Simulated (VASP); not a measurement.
## SnO2: single point with PBE

System: SnO2, a slab with vacuum.

```
Sn O
1.0
     3.18893    0.00000    0.00000
    -1.59447    2.76170    0.00000
     0.00000    0.00000   28.53365
Sn O
1 2
Direct
  0.00000 0.00000 0.31542
  0.33333 0.66667 0.35015
  0.66667 0.33333 0.28068
```

| Item | Value |
| --- | --- |
| Program | VASP 6.6.1 |
| Task | single point |
| Functional | PBE |
| Potentials or basis | VASP PAW PBE potentials, release 64 (Sn_d, O) |
| Cutoff | 520 eV |
| k mesh | 12 × 12 × 1 |
| Occupations | gaussian, width 0.01 eV |
| Spin | non-collinear spin, zero start, spin-orbit coupling |
| Starting moments | [[0.0, 0.0, 0.0], [0.0, 0.0, 0.0], [0.0, 0.0, 0.0]] μB |

```
Largest force                                         : 0.593 eV/Å
Net moment                                            : 0.00 μB per cell
Valence electrons inside the program's atomic spheres : Sn 12.34; O 5.03
```

Forces in eV/Å, atoms in the order of the input:
```
Sn   0.000  0.000  0.000
O    0.000  0.000  0.593
O    0.000  0.000 -0.593
```

Moments on the atoms (μB; x, y, z):
```
Sn  0.00 0.00 0.00
O   0.00 0.00 0.00
O   0.00 0.00 0.00
```

It took 11 min on 1 thread of Intel(R) Xeon(R) Platinum 8488C (Sapphire Rapids), with other jobs on the host, peak memory 0.99 GiB.
